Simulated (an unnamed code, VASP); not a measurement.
**Two plane-wave programs on Al2Cu**

POSCAR

```
Al2Cu
1.0
    4.0880282815      0.0000000000      0.0000000000
    0.0000000000      4.0880282815      0.0000000000
    0.0000000000      0.0000000000      2.7657856321
Al Cu
2 1
Direct
    0.5000000000      0.0000000000      0.5000000000
    0.0000000000      0.5000000000      0.5000000000
    0.0000000000      0.0000000000      0.0000000000
```

File INCAR.step1:

```
PREC     = Accurate       # precision mode
ENCUT    = 520            # plane-wave cutoff, eV
ISMEAR   = 0              # smearing method
SIGMA    = 0.15           # smearing width, eV
LREAL    = F              # projectors in reciprocal space
LASPH    = T              # aspherical terms in the spheres
NELM     = 60             # most SCF steps
NBANDS   = 16             # bands
GGA      = PE             # functional
ALGO     = Normal         # electronic algorithm
EDIFF    = 1E-4           # SCF threshold, eV
LWAVE    = T              # write WAVECAR
LCHARG   = F              # write CHGCAR
```

The input INCAR.step2:

```
PREC     = Accurate       # precision mode
ENCUT    = 520            # plane-wave cutoff, eV
EDIFF    = 1E-7           # SCF threshold, eV
ISMEAR   = 0              # smearing method
SIGMA    = 0.15           # smearing width, eV
LREAL    = F              # projectors in reciprocal space
LASPH    = T              # aspherical terms in the spheres
NELM     = 60             # most SCF steps
ALGO     = Normal         # electronic algorithm
ISIF     = 2              # what is computed and relaxed
LWAVE    = F              # write WAVECAR
LCHARG   = F              # write CHGCAR
METAGGA  = R2SCAN         # meta-GGA
LMIXTAU  = T            
NBANDS   = 16             # bands
ISTART   = 1
```

KPOINTS

```
regular mesh
0
Gamma
  12 12 16
```

Input for the unnamed code:

```yaml
crystal:
  lattice:
    - [4.0880282815, 0.0, 0.0]
    - [0.0, 4.0880282815, 0.0]
    - [0.0, 0.0, 2.7657856321]
  atoms:
    - { symbol: Al, position: [0.5, 0.0, 0.5] }
    - { symbol: Al, position: [0.0, 0.5, 0.5] }
    - { symbol: Cu, position: [0.0, 0.0, 0.0] }
basis:
  ecutwfc: 500
kpoints:
  mp_grid: { grid: [12, 12, 16] }
hamiltonian:
  xc: r2scan
scf:
  occupations: { method: gaussian, width: 0.15 }
output:
  forces: true
  stress: true
  eigenvalues: true
  write_density: true
  write_potential: true
  elf: true
  volumetric_format: npy
```

Change from the starting cell: strain +0.000 along x and y, -0.030 along z, atoms carried along.

Alike in both runs: task single point; functional r2SCAN; k mesh 12 × 12 × 16; occupations gaussian, width 0.15 eV; no spin polarisation.

|  | VASP | unnamed code |
| --- | --- | --- |
| version | VASP 6.6.1 | unnamed code |
| potentials or method | VASP PAW PBE potentials, release 64 (Al, Cu) | scalar-relativistic, plane waves, PAW |
| plane-wave cutoff (eV) | 520 | 500 |
| valence electrons in the cell | 17 | 25 |

```tsv
	VASP	unnamed code	unnamed code less VASP
gap on the k mesh at the Fermi level (eV)	none	none	-
pressure (GPa)	3.4	3.5	+0.14
traceless stress, the component that is largest in VASP (GPa)	2.58	2.56	-0.018
```

VASP's potentials were made for PBE, not for r2SCAN. A gap of «none» marks a metal or a gap that the smearing closes. VASP's potentials hold 17 valence electrons a cell and the unnamed code's 25, so a difference there can come from the potentials and not from the codes.

Cost of the runs:

- unnamed code: 4.6 s of wall time on 2 threads of an AMD EPYC 9R45 (Zen 5), started by `dft run input.yaml --threads 2 --pin off --max-ram 5120MiB --backend cpu --events-out ev --progress --plain --runs-dir out`.

Each time is that of a single run on a host shared with other jobs, which can slow it. A run may also have computed things that aren't shown. The unnamed code was a development build. These times show the scale of the cost.
